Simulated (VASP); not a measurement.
# BaTiO3 (R3m) in VASP: single point with r2SCAN+U

Aim: the single point of BaTiO3 with r2SCAN+U.

Everything below comes from runs of VASP 6.6.1. Logs are shortened: lines on timing, memory, paths and dates and some standing lists are left out, and cuts for length are marked.

### Step 1. The cell of the first run

Symmetry: R3m, No. 160, trigonal system. The conventional cell has a = 5.658 Å, b = 5.658 Å, c = 6.958 Å, α = 90.00°, β = 90.00°, γ = 120.00°. Ba (site symmetry 3m) has 12 O at 2.79 to 2.89 Å and 8 Ti at 3.37 to 3.59 Å within 3.7 Å. Ti (site symmetry 3m) has 6 O at 1.87 to 2.14 Å within 2.5 Å. Within 2.5 Å of O (site symmetry m) lie 2 Ti at 1.87 to 2.14 Å. Within 2.5 Å of O (site symmetry m) lie 2 Ti at 1.87 to 2.14 Å.

### Step 2. Single point, r2SCAN+U

POSCAR

```
BaTiO3
1.0
    4.0061811500      0.0000000000      0.0000000000
    0.0109773500      4.0061611400      0.0000000000
    0.0219546900      0.0218946500      8.0123022700
Ba Ti O
2 2 6
Direct
    0.0000000000      0.0000000000      0.0000000000
    0.0000000000      0.0000000000      0.5000000000
    0.4847000000      0.4847000000      0.2423500000
    0.4847000000      0.4847000000      0.7423500000
    0.5088000000      0.5088000000      0.0091500000
    0.5088000000      0.5088000000      0.5091500000
    0.0183000000      0.5088000000      0.2544000000
    0.0183000000      0.5088000000      0.7544000000
    0.5088000000      0.0183000000      0.2544000000
    0.5088000000      0.0183000000      0.7544000000
```

INCAR.step1

```
  ALGO = Normal
  EDIFF = 1E-5
  ENCUT = 660
  GGA = PE
  GGA_COMPAT = False
  ISMEAR = -1
  LASPH = True
  LCHARG = False
  LDAU = True
  LDAUJ = 0 0 0
  LDAUL = -1 2 1
  LDAUTYPE = 2
  LDAUU = 0 4.84 5.24
  LMAXMIX = 4
  LREAL = False
  LWAVE = True
  NBANDS = 51
  NELM = 200
  PREC = Accurate
  SIGMA = 0.1
```

INCAR.step2

```
  ALGO = Normal
  EDIFF = 1E-6
  ENCUT = 660
  GGA_COMPAT = False
  ISIF = 2
  ISMEAR = -1
  ISTART = 1
  LASPH = True
  LCHARG = True
  LDAU = True
  LDAUJ = 0 0 0
  LDAUL = -1 2 1
  LDAUPRINT = 1
  LDAUTYPE = 2
  LDAUU = 0 4.84 5.24
  LELF = True
  LMAXMIX = 4
  LMIXTAU = True
  LREAL = False
  LVHAR = True
  LWAVE = False
  METAGGA = R2SCAN
  NBANDS = 51
  NELM = 200
  PREC = Accurate
  SIGMA = 0.1
```

KPOINTS

```
k-points
0
Gamma
  6 6 3
```

Potentials or basis: VASP PAW PBE potentials, release 64 (Ba_sv, Ti_sv, O).

The run is started by

```bash
$ cat potpaw_PBE.64/Ba_sv/POTCAR potpaw_PBE.64/Ti_sv/POTCAR potpaw_PBE.64/O/POTCAR > POTCAR
$ cp INCAR.step1 INCAR
$ mpirun -np 1 vasp_std > vasp.out
$ cp INCAR.step2 INCAR
$ mpirun -np 1 vasp_std > vasp.out
```

OUTCAR:

```text
EDIFF = 1E-6
   ENCUT = 660
   ISIF = 2
   ISMEAR = -1
   ISTART = 1
   LASPH = True
   LREAL = False
   METAGGA = R2SCAN
   NELM = 200
   PREC = Accurate

 ion  position               nearest neighbor table
   1  0.000  0.000  0.000-   8 2.79   5 2.79  10 2.79   8 2.83   5 2.83   7 2.83   5 2.83   9 2.83
                            10 2.83   7 2.89   5 2.89   9 2.89   3 3.37   3 3.43   4 3.43   3 3.43
   2  0.000  0.000  0.500-   7 2.79   6 2.79   9 2.79   7 2.83   6 2.83   8 2.83   6 2.83  10 2.83
                             9 2.83   8 2.89   6 2.89  10 2.89   4 3.37   4 3.43   3 3.43   4 3.43
   3  0.485  0.485  0.242-   9 1.87   5 1.87   7 1.87   9 2.14   6 2.14   7 2.14   1 3.37   1 3.43
                             2 3.43   1 3.43   2 3.50   1 3.50   2 3.50   2 3.59
   4  0.485  0.485  0.742-  10 1.87   6 1.87   8 1.87  10 2.14   5 2.14   8 2.14   2 3.37   2 3.43
                             1 3.43   2 3.43   1 3.50   2 3.50   1 3.50   1 3.59
   5  0.509  0.509  0.009-   3 1.87   4 2.14   1 2.79   1 2.83   1 2.83   1 2.89
   6  0.509  0.509  0.509-   4 1.87   3 2.14   2 2.79   2 2.83   2 2.83   2 2.89
   7  0.018  0.509  0.254-   3 1.87   3 2.14   2 2.79   2 2.83   1 2.83   1 2.89
   8  0.018  0.509  0.754-   4 1.87   4 2.14   1 2.79   1 2.83   2 2.83   2 2.89
   9  0.509  0.018  0.254-   3 1.87   3 2.14   2 2.79   1 2.83   2 2.83   1 2.89
  10  0.509  0.018  0.754-   4 1.87   4 2.14   1 2.79   2 2.83   1 2.83   2 2.89

  LATTYP: Found a base centered monoclinic cell.
 ALAT       =     5.6733490545
 B/A-ratio  =     0.9972636372
 C/A-ratio  =     1.4122808569
 COS(beta)  =    -0.0038697944

  Lattice vectors:

 A1 = (  -4.0061811500,   0.0000000000,   0.0000000000)
 A2 = (  -0.0109773500,  -4.0061611400,   0.0000000000)
 A3 = (   0.0219546900,   0.0218946500,   8.0123022700)

Analysis of symmetry for initial positions (statically):
=====================================================================
 Subroutine PRICEL returns following result:

  LATTYP: Found a trigonal (rhomboedric) cell.
 ALAT       =     4.0061811320
 COS(alpha) =     0.0027401020

  Lattice vectors:

 A1 = (   4.0061811500,   0.0000000000,   0.0000000000)
 A2 = (   0.0109773500,   4.0061611400,   0.0000000000)
 A3 = (   0.0109773450,   0.0109473250,   4.0061511350)

   2 primitive cells build up your supercell.

 Routine SETGRP: Setting up the symmetry group for a
 base centered monoclinic supercell.

 Subroutine GETGRP returns: Found  2 space group operations
 (whereof  2 operations were pure point group operations)
 out of a pool of  4 trial point group operations.

The static configuration has the point symmetry C_1h.

Analysis of symmetry for dynamics (positions and initial velocities):
=====================================================================
 Subroutine PRICEL returns following result:

  LATTYP: Found a trigonal (rhomboedric) cell.
 ALAT       =     4.0061811320
 COS(alpha) =     0.0027401020

  Lattice vectors:

 A1 = (   4.0061811500,   0.0000000000,   0.0000000000)
 A2 = (   0.0109773500,   4.0061611400,   0.0000000000)
 A3 = (   0.0109773450,   0.0109473250,   4.0061511350)

   2 primitive cells build up your supercell.

 Routine SETGRP: Setting up the symmetry group for a
 base centered monoclinic supercell.

 Subroutine GETGRP returns: Found  2 space group operations
 (whereof  2 operations were pure point group operations)
 out of a pool of  4 trial point group operations.

The dynamic configuration has the point symmetry C_1h.

 Subroutine INISYM returns: Found  2 space group operations
 (whereof  2 operations are pure point group operations),
 and found     2 'primitive' translations

----------------------------------------------------------------------------------------

                                     Primitive cell

  volume of cell :      64.2964

  direct lattice vectors                    reciprocal lattice vectors
     4.006181150  0.000000000  0.000000000     0.249614274 -0.000683972 -0.000682105
     0.010977350  4.006161140  0.000000000     0.000000000  0.249615521 -0.000682107
[... 134 lines left out ...]
   LORBIT       =      0    0 simple, 1 ext, 2 COOP (PROOUT), +10 PAW based schemes
 LDA+U is selected, type is set to LDAUTYPE =  2
   angular momentum for each species LDAUL =    -1    2    1
   U (eV)           for each species LDAUU =   0.0  4.8  5.2
   J (eV)           for each species LDAUJ =   0.0  0.0  0.0
   METAGGA = R2SCAN    functional components
   LHFCALC =     F    Hartree Fock is set to
   AEXX    =    0.0000 exact exchange contribution
   IVDW    =     0    specifies the selected vdW correction
   LEPSILON=     F    determine dielectric tensor
   LRPA    =     F    only Hartree local field effects (RPA)
 non-spin polarized calculation
  energy-cutoff  :      660.00
  volume of cell :      128.59
 maximum number of plane-waves:      4997
 NGX is ok and might be reduce to    36
   NGX = 17   NGY = 17   NGZ = 33

atom =   3  type =  2  l = 2

 onsite density matrix

spin component  1

  0.0982 -0.0006  0.0069 -0.0005 -0.0004
 -0.0006  0.0982 -0.0031 -0.0006  0.0062
  0.0069 -0.0031  0.2409 -0.0031  0.0000
 -0.0005 -0.0006 -0.0031  0.0982 -0.0062
 -0.0004  0.0062  0.0000 -0.0062  0.2408

spin component  2

  0.0982 -0.0006  0.0069 -0.0005 -0.0004
 -0.0006  0.0982 -0.0031 -0.0006  0.0062
  0.0069 -0.0031  0.2409 -0.0031  0.0000
 -0.0005 -0.0006 -0.0031  0.0982 -0.0062
 -0.0004  0.0062  0.0000 -0.0062  0.2408

 occupancies and eigenvectors

  o =  0.0971  v =  0.5776  0.5765 -0.0026  0.5780  0.0016  0.0000  0.0000  0.0000  0.0000  0.0000      0.0000  0.0000  0.0000  0.0000  0.0000  0.0000  0.0000  0.0000  0.0000  0.0000
  o =  0.0971  v =  0.0000  0.0000  0.0000  0.0000  0.0000  0.5776  0.5765 -0.0026  0.5780  0.0016      0.0000  0.0000  0.0000  0.0000  0.0000  0.0000  0.0000  0.0000  0.0000  0.0000
  o =  0.0983  v =  0.8135 -0.4482 -0.0573 -0.3661  0.0058  0.0000  0.0000  0.0000  0.0000  0.0000      0.0000  0.0000  0.0000  0.0000  0.0000  0.0000  0.0000  0.0000  0.0000  0.0000
  o =  0.0983  v =  0.0000  0.0000  0.0000  0.0000  0.0000  0.8135 -0.4482 -0.0573 -0.3661  0.0058      0.0000  0.0000  0.0000  0.0000  0.0000  0.0000  0.0000  0.0000  0.0000  0.0000
  o =  0.0983  v =  0.0000  0.0000  0.0000  0.0000  0.0000  0.0481  0.6815 -0.0034 -0.7277 -0.0610      0.0000  0.0000  0.0000  0.0000  0.0000  0.0000  0.0000  0.0000  0.0000  0.0000
  o =  0.0983  v =  0.0481  0.6815 -0.0034 -0.7277 -0.0610  0.0000  0.0000  0.0000  0.0000  0.0000      0.0000  0.0000  0.0000  0.0000  0.0000  0.0000  0.0000  0.0000  0.0000  0.0000
  o =  0.2414  v = -0.0010  0.0426  0.0351 -0.0440  0.9975  0.0000  0.0000  0.0000  0.0000  0.0000      0.0000  0.0000  0.0000  0.0000  0.0000  0.0000  0.0000  0.0000  0.0000  0.0000
  o =  0.2414  v =  0.0000  0.0000  0.0000  0.0000  0.0000 -0.0010  0.0426  0.0351 -0.0440  0.9975      0.0000  0.0000  0.0000  0.0000  0.0000  0.0000  0.0000  0.0000  0.0000  0.0000
  o =  0.2414  v =  0.0000  0.0000  0.0000  0.0000  0.0000  0.0484 -0.0234  0.9977 -0.0204 -0.0350      0.0000  0.0000  0.0000  0.0000  0.0000  0.0000  0.0000  0.0000  0.0000  0.0000
  o =  0.2414  v =  0.0484 -0.0234  0.9977 -0.0204 -0.0350  0.0000  0.0000  0.0000  0.0000  0.0000      0.0000  0.0000  0.0000  0.0000  0.0000  0.0000  0.0000  0.0000  0.0000  0.0000

atom =   4  type =  2  l = 2

 onsite density matrix

spin component  1

  0.0982 -0.0006  0.0069 -0.0005 -0.0004
 -0.0006  0.0982 -0.0031 -0.0006  0.0062
  0.0069 -0.0031  0.2409 -0.0031  0.0000
 -0.0005 -0.0006 -0.0031  0.0982 -0.0062
 -0.0004  0.0062  0.0000 -0.0062  0.2408

spin component  2

  0.0982 -0.0006  0.0069 -0.0005 -0.0004
 -0.0006  0.0982 -0.0031 -0.0006  0.0062
  0.0069 -0.0031  0.2409 -0.0031  0.0000
 -0.0005 -0.0006 -0.0031  0.0982 -0.0062
 -0.0004  0.0062  0.0000 -0.0062  0.2408

 occupancies and eigenvectors

  o =  0.0971  v =  0.5776  0.5765 -0.0026  0.5780  0.0016  0.0000  0.0000  0.0000  0.0000  0.0000      0.0000  0.0000  0.0000  0.0000  0.0000  0.0000  0.0000  0.0000  0.0000  0.0000
  o =  0.0971  v =  0.0000  0.0000  0.0000  0.0000  0.0000  0.5776  0.5765 -0.0026  0.5780  0.0016      0.0000  0.0000  0.0000  0.0000  0.0000  0.0000  0.0000  0.0000  0.0000  0.0000
  o =  0.0983  v =  0.8135 -0.4482 -0.0573 -0.3661  0.0058  0.0000  0.0000  0.0000  0.0000  0.0000      0.0000  0.0000  0.0000  0.0000  0.0000  0.0000  0.0000  0.0000  0.0000  0.0000
  o =  0.0983  v =  0.0000  0.0000  0.0000  0.0000  0.0000  0.8135 -0.4482 -0.0573 -0.3661  0.0058      0.0000  0.0000  0.0000  0.0000  0.0000  0.0000  0.0000  0.0000  0.0000  0.0000
  o =  0.0983  v =  0.0000  0.0000  0.0000  0.0000  0.0000  0.0481  0.6815 -0.0034 -0.7277 -0.0610      0.0000  0.0000  0.0000  0.0000  0.0000  0.0000  0.0000  0.0000  0.0000  0.0000
  o =  0.0983  v =  0.0481  0.6815 -0.0034 -0.7277 -0.0610  0.0000  0.0000  0.0000  0.0000  0.0000      0.0000  0.0000  0.0000  0.0000  0.0000  0.0000  0.0000  0.0000  0.0000  0.0000
  o =  0.2414  v = -0.0010  0.0426  0.0351 -0.0440  0.9975  0.0000  0.0000  0.0000  0.0000  0.0000      0.0000  0.0000  0.0000  0.0000  0.0000  0.0000  0.0000  0.0000  0.0000  0.0000
  o =  0.2414  v =  0.0000  0.0000  0.0000  0.0000  0.0000 -0.0010  0.0426  0.0351 -0.0440  0.9975      0.0000  0.0000  0.0000  0.0000  0.0000  0.0000  0.0000  0.0000  0.0000  0.0000
  o =  0.2414  v =  0.0000  0.0000  0.0000  0.0000  0.0000  0.0484 -0.0234  0.9977 -0.0204 -0.0350      0.0000  0.0000  0.0000  0.0000  0.0000  0.0000  0.0000  0.0000  0.0000  0.0000
  o =  0.2414  v =  0.0484 -0.0234  0.9977 -0.0204 -0.0350  0.0000  0.0000  0.0000  0.0000  0.0000      0.0000  0.0000  0.0000  0.0000  0.0000  0.0000  0.0000  0.0000  0.0000  0.0000

 number of electron      80.0000006 magnetization

 Free energy of the ion-electron system (eV)
  ---------------------------------------------------
  ext. energy  EPLUGINS =         0.00000000
  ---------------------------------------------------
  free energy    TOTEN  =      -119.36817774 eV

  energy without entropy =     -119.36817772  energy(sigma->0) =     -119.36817773

 E-fermi :   5.1751     XC(G=0): -11.8691

 val. band max:        3.3997994653   @ k =   0.5000   0.5000   0.0000
 cond. band min:       6.8945555912   @ k =   0.0000   0.0000   0.0000
 fundamental gap:      3.4947561258
 Fermi energy:         5.1751375466

 k-point     1 :       0.0000    0.0000    0.0000
  band No.  band energies     occupation
      1     -56.2997      2.00000
      2     -56.2989      2.00000
      3     -31.4755      2.00000
      4     -31.4355      2.00000
      5     -31.4306      2.00000
      6     -31.4273      2.00000
[... 1285 lines left out ...]
     50      10.2568      0.00000
     51      10.5608      0.00000

 [... further k-points ...]

------------------------ aborting loop because EDIFF is reached ----------------------------------------

  FORCE on cell =-STRESS in cart. coord.  units (eV):
  Direction    XX          YY          ZZ          XY          YZ          ZX
  --------------------------------------------------------------------------------------
  -------------------------------------------------------------------------------------
  Total        4.7551516      4.7563910      4.7537322     -0.2283043     -0.2270176     -0.2276228
  in kB       59.2459448     59.2613863     59.2282592     -2.8445154     -2.8284839     -2.8360244
  external PRESSURE =      59.2451968 kB  Pullay stress =       0.0000000 kB

 VOLUME and BASIS-vectors are now :
 -----------------------------------------------------------------------------
  energy-cutoff  :      660.00
  volume of cell :      128.59
      direct lattice vectors                 reciprocal lattice vectors
     4.006181150  0.000000000  0.000000000     0.249614274 -0.000683972 -0.000682105
     0.010977350  4.006161140  0.000000000     0.000000000  0.249615521 -0.000682107
     0.021954690  0.021894650  8.012302270     0.000000000  0.000000000  0.124808072

 POSITION                                       TOTAL-FORCE (eV/Angst)
 -----------------------------------------------------------------------------------
      0.00000      0.00000      0.00000        -0.083072     -0.082844     -0.084939
      0.01098      0.01095      4.00615        -0.083072     -0.082844     -0.084939
      1.95244      1.94709      1.94178         0.900106      0.897642      0.899621
      1.96341      1.95804      5.94793         0.900106      0.897642      0.899621
      2.04413      2.03854      0.07331         0.002393      0.002387     -0.820512
      2.05511      2.04948      4.07946         0.002393      0.002387     -0.820512
      0.08448      2.04390      2.03833        -0.822451      0.005277      0.002915
      0.09546      2.05485      6.04448        -0.822451      0.005277      0.002915
      2.04413      0.07888      2.03833         0.003023     -0.822462      0.002915
      2.05511      0.08983      6.04448         0.003023     -0.822462      0.002915
 -----------------------------------------------------------------------------------
    total drift:                               -0.010367     -0.010538      0.013387

  FREE ENERGIE OF THE ION-ELECTRON SYSTEM (eV)
  ---------------------------------------------------
  free  energy   TOTEN  =      -119.3681777444 eV

  energy  without entropy=     -119.3681777178  energy(sigma->0) =     -119.36817773
```

It took 12 min on 1 thread of Intel Xeon 6975P-C (Granite Rapids), shared host; peak memory 0.49 GiB.

What came out:

| Quantity | Value |
| --- | --- |
| Free energy | -119.3682 eV |
| Pressure | 5.9 GPa |
| Largest force | 1.557 eV/Å |
| Band gap on the k mesh | 3.49 eV |

Forces in eV/Å, atoms in the order of the input:
```
Ba  -0.083 -0.083 -0.085
Ba  -0.083 -0.083 -0.085
Ti   0.900  0.898  0.900
Ti   0.900  0.898  0.900
O    0.002  0.002 -0.821
O    0.002  0.002 -0.821
O   -0.822  0.005  0.003
O   -0.822  0.005  0.003
O    0.003 -0.822  0.003
O    0.003 -0.822  0.003
```

Eigenvalues of the final occupation matrices:
```csv
site,spin,trace,eigenvalues
site 3 d,1,0.78,0.10 0.10 0.10 0.24 0.24
site 3 d,2,0.78,0.10 0.10 0.10 0.24 0.24
site 4 d,1,0.78,0.10 0.10 0.10 0.24 0.24
site 4 d,2,0.78,0.10 0.10 0.10 0.24 0.24
```

Caveat: the cell stands under pressure; the PAW data sets were made with another functional, which shifts forces and pressure a little; spin-orbit coupling is left out, which moves the levels of the heavy elements. A k mesh can miss the band edges.
